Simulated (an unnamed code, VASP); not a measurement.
## Two plane-wave programs on VH2

```
V H
1.0
     0.00000    2.08209    2.08209
     2.08209    0.00000    2.08209
     2.08209    2.08209    0.00000
V H
1 2
Direct
  0.00000 0.00000 0.00000
  0.25000 0.25000 0.25000
  0.75000 0.75000 0.75000
```

Alike in both runs: task relaxation of cell and atoms; functional PBEsol; k mesh 18 × 18 × 18; occupations fermi-dirac, width 0.15 eV; no spin polarisation.

```csv
,VASP,unnamed code
version,VASP 6.6.1,unnamed code
potentials or method,"VASP PAW PBE potentials, release 64 (V_sv, H)","scalar-relativistic, plane waves, PAW"
plane-wave cutoff (eV),600,420
valence electrons in the cell,15,15
```

|  | VASP | unnamed code | unnamed code less VASP |
| --- | --- | --- | --- |
| gap on the k mesh at the Fermi level, each at its own relaxed structure (eV) | none | none | - |
| relaxed volume (Å³/atom) | 6.04 | 6.04 | -0.006 |
| relaxed length of the cell vector where the two differ most in proportion (Å) | 2.949 | 2.948 | -0.0011 |

VASP's potentials were made for PBE, not for PBEsol. A gap of «none» marks a metal or a gap that the smearing closes.

Run times:

|  | VASP | unnamed code |
| --- | --- | --- |
| wall time | not given | 17 s |
| run on | 1 core | 1 thread |
| processor | Intel Xeon 6975P-C (Granite Rapids) | Arm Neoverse V1 |
| launch command | `mpirun -np 1 vasp_std > vasp.out` | `dft run input.yaml --threads 1 --pin off --max-ram 3072MiB --backend cpu --events-out ev --progress --plain --runs-dir out` |

Each run was timed once on a shared host, so it is rough. The unnamed code's time covers its whole relaxation, of 5 steps. The unnamed code was a development build.
